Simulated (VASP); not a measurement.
Input of a VASP 6.6.1 run:

File INCAR:

```
SYSTEM = Cr
  PREC = Accurate
  ENCUT = 520
  EDIFF = 1E-7
  ISMEAR = -1
  SIGMA = 0.05
  LREAL = .FALSE.
  LASPH = .TRUE.
  NELM = 60
  ALGO = Normal
  ISIF = 2
  LWAVE = .FALSE.
  LCHARG = .FALSE.
  GGA = PE
  NBANDS = 19
```

File KPOINTS:

```
regular mesh
0
G
  11 11 11
  0 0 0
```

File POSCAR:

```
Cr
1.0
    3.0175784883      0.0000000000      0.0000000000
    0.0000000000      3.0175784883      0.0000000000
    0.0000000000      0.0000000000      3.0175784883
Cr
2
Direct
    0.0000000000      0.0000000000      0.0000000000
    0.5000000000      0.5000000000      0.5000000000
```

Potentials or basis: VASP PAW PBE potentials, release 64 (Cr_pv).

Run with:

```bash
$ cat potpaw_PBE.64/Cr_pv/POTCAR > POTCAR
$ mpirun -np 1 vasp_std > vasp.out
```

Task: Estimate the pressure.

Result: -31.0 GPa.

Task: What does it give for the band gap on the k mesh?

Result: Zero (bands 12 and 13 overlap by 0.72 eV).

Caveat: the cell stands under tension; the run has no spin polarisation. Spin polarisation is off, so any magnetic state and its effect on volume and gap are missing.

The PBE single point behind this (2 atoms in its input) needed 18 s of wall time on one MPI rank of Intel Xeon Platinum 8259CL (Skylake/Cascade Lake). The host was shared, so the time is rough.
